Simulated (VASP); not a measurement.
Input of a VASP 6.6.1 run:

Contents of INCAR:

```
PREC = Accurate ; ENCUT = 500
EDIFF = 1E-6 ; ISMEAR = 1
SIGMA = 0.05 ; LREAL = False
LASPH = True ; NELM = 120
ALGO = Normal ; ISIF = 2
LWAVE = False ; LCHARG = False
NBANDS = 34 ; GGA_COMPAT = False
```

Contents of KPOINTS:

```
regular mesh
0
Gamma
  3 3 3
```

POSCAR

```
Tc3Ge
1.0
    0.0000000000      3.0569500000      3.0569500000
    3.0569500000      0.0000000000      3.0569500000
    3.0569500000      3.0569500000      0.0000000000
Tc Ge
3 1
Direct
    0.2500000000      0.2500000000      0.2500000000
    0.7500000000      0.7500000000      0.7500000000
    0.5000000000      0.5000000000      0.5000000000
    0.0000000000      0.0000000000      0.0000000000
```

Potentials or basis: VASP PAW LDA potentials, release 64 (Tc_pv, Ge_d).

Command:

```sh
$ cat potpaw_LDA.64/Tc_pv/POTCAR potpaw_LDA.64/Ge_d/POTCAR > POTCAR
$ mpirun -np 1 vasp_std > vasp.out
```

Task: What does it give for the band gap on the k mesh?

Result: Zero (an odd number of electrons rules out a gap without spin polarisation).

Task: Predict the pressure.

Result: -12.3 GPa.

Caveat: the k points lie up to 0.59 Å⁻¹ apart, too coarse for converged energies and pressures of a metal.

Run time: the LDA single point behind this (4 atoms in its input) took 14 s (wall time) on one MPI rank of Intel Xeon 8259CL. The host was shared with other jobs, which can slow a run.
